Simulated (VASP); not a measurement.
Crystal: Ge.

```
CELL_PARAMETERS angstrom
0.00000 2.88598 2.88598
2.88598 0.00000 2.88598
2.88598 2.88598 0.00000
ATOMIC_POSITIONS crystal
Ge 0.50000 0.50000 0.50000
Ge 0.75000 0.75000 0.75000
```

Program: VASP 6.6.1. Alike in all runs: task single point; level PBE; potentials or basis VASP PAW PBE potentials, release 64 (Ge_d); no spin polarisation; cell as given; k mesh 10 × 10 × 10; cutoff (eV) 500.

Problem. Order these runs on this cell by their pressure, lowest first.
A. smearing fermi-dirac 0.6 eV
B. smearing fermi-dirac 0.2 eV
C. smearing fermi-dirac 1 eV

Solution. B (-0.3 GPa), A (1.3 GPa), C (4.7 GPa).

Caveats: so wide a smearing shifts energies and pressures (at least some runs); the cell stands under pressure (at least some runs).

Timing: 3 timed runs behind this (PBE single point; inputs of 2 atoms) needed 36 to 73 s of wall time each, on one MPI rank of Intel Xeon 8481C. Launch command: `mpirun -np 1 vasp_std > vasp.out`. The hosts were shared, so the times are rough.
